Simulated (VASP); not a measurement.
Write the native input for VASP 6.6.1 that does the following.

```yaml
Task: electric field gradients
Functional: LDA
Potentials_or_basis: VASP PAW LDA potentials, release 64 (Bi_d, As)
Cutoff: 520 eV
k_mesh: 10 × 10 × 10
Occupations: fermi-dirac, width 0.03 eV
Spin: no spin polarisation
Dipole_correction: no
Further_INCAR_settings: ALGO = Normal; EDIFF = 1e-08; NBANDS = 17
```

The structure of BiAs (zincblende type) lies in POSCAR:

```
BiAs
1.0
    0.0000000000      3.3528526290      3.3528526290
    3.3528526290      0.0000000000      3.3528526290
    3.3528526290      3.3528526290      0.0000000000
Bi As
1 1
Direct
    0.0000000000      0.0000000000      0.0000000000
    0.2500000000      0.2500000000      0.2500000000
```

One way to write it, as run:

INCAR

```
SYSTEM = BiAs
PREC = Accurate
ENCUT = 520
EDIFF = 1E-8
ISMEAR = -1
SIGMA = 0.03
LREAL = .False.
LASPH = .True.
NELM = 60
ALGO = Normal
ISIF = 2
LWAVE = .False.
LCHARG = .False.
GGA = CA
LEFG = .True.
NBANDS = 17
```

KPOINTS

```
Automatic mesh
0
Gamma
  10 10 10
  0 0 0
```

Potentials or basis: VASP PAW LDA potentials, release 64 (Bi_d, As).

Command:

```sh
$ cat potpaw_LDA.64/Bi_d/POTCAR potpaw_LDA.64/As/POTCAR > POTCAR
$ mpirun -np 1 vasp_std > vasp.out
```

It gave:

The pressure is -2.8 GPa and the band gap on the k mesh is zero (bands 10 and 11 overlap by 0.80 eV). The largest electric field gradient by atom is under 0.05 V/Å² on every atom.

Caveat: spin-orbit coupling is left out, which moves the levels of the heavy elements.

It took 70 s on 1 thread of Intel(R) Xeon(R) Processor (Emerald Rapids), with other jobs on the host, peak memory 0.21 GiB.
